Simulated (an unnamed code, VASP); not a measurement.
Two plane-wave programs on SnO

```
Sn O
1.0
     3.82016    0.00000    0.00000
     0.00000    3.82016    0.00000
     0.00000    0.00000   22.22608
Sn O
4 4
Direct
  0.75000 0.25000 0.20246
  0.25000 0.75000 0.30878
  0.25000 0.75000 0.50675
  0.75000 0.25000 0.61307
  0.25000 0.25000 0.25562
  0.75000 0.75000 0.25562
  0.75000 0.75000 0.55991
  0.25000 0.25000 0.55991
```

Alike in both runs: task single point; functional PBE; dispersion D3(BJ); k mesh 7 × 7 × 1; occupations gaussian, width 0.05 eV; no spin polarisation.

|  | VASP | unnamed code |
| --- | --- | --- |
| version | VASP 6.6.1 | unnamed code |
| potentials or method | VASP PAW PBE potentials, release 64 (Sn_d, O_h) | scalar-relativistic, plane waves, PAW |
| plane-wave cutoff (eV) | 1000 | 420 |
| valence electrons in the cell | 80 | 80 |

```csv
,VASP,unnamed code,unnamed code less VASP
gap on the k mesh at the Fermi level (eV),2.55,2.56,+0.007
least direct gap on the mesh (eV),2.59,2.63,+0.040
rms of the force components (eV/Å),0.029,0.008,-0.0217
```

Cost of the runs:

- unnamed code: 9.1 s of wall time on 2 threads of an Arm Neoverse V2, started by `dft run input.yaml --threads 2 --pin off --max-ram 6144MiB --backend cpu --events-out ev --progress --plain --runs-dir out`.

Each run was timed once on a shared host, so it is rough. A time includes anything else that the run computed. The unnamed code was a development build. These times show the scale of the cost.
